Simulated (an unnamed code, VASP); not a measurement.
## Li2SnHgTe4: VASP beside the unnamed code

```
CELL_PARAMETERS angstrom
-3.27081 3.27081 6.48988
3.27081 -3.27081 6.48988
3.27081 3.27081 -6.48988
ATOMIC_POSITIONS crystal
Li 0.75000 0.25000 0.50000
Li 0.25000 0.75000 0.50000
Hg 0.00000 0.00000 0.00000
Sn 0.50000 0.50000 0.00000
Te 0.87601 0.87601 0.48767
Te 0.12399 0.61166 0.00000
Te 0.61166 0.12399 0.00000
Te 0.38834 0.38834 0.51233
```

Alike in both runs: task single point; functional PBE; k mesh 6 × 6 × 6; no spin polarisation.

|  | VASP | unnamed code |
| --- | --- | --- |
| version | VASP 6.6.1 | unnamed code |
| potentials or method | VASP PAW PBE potentials, release 64 (Li_sv, Hg, Sn_d, Te) | plane waves, PAW |
| plane-wave cutoff (eV) | 520 | 420 |
| occupations | gaussian, width 0.01 eV | fixed |
| valence electrons in the cell | 56 | 104 |

```csv
,VASP,unnamed code,unnamed code less VASP
gap on the k mesh at the Fermi level (eV),0.42,0.43,+0.009
rms of the force components (eV/Å),0.046,0.048,+0.0018
```

Atom by atom the forces differ by 0.003 eV/Å (rms over components). VASP's potentials hold 56 valence electrons a cell and the unnamed code's 104, so a difference there can come from the potentials and not from the codes.

Neither program's run includes spin-orbit coupling. Noted on VASP's run: the cutoff is under 1.25 times that of the potentials, so the pressure is a little rough.

Run times:

- unnamed code: 25 s of wall time on 2 threads of an Arm Neoverse V2, started by `dft run input.yaml --threads 2 --pin off --max-ram 3686MiB --backend cpu --events-out ev --progress --plain --runs-dir out`.

Each run was timed once on a host shared with other jobs, which can slow it. A time includes anything else that the run computed. The unnamed code was a development build. These times show the scale of the cost.
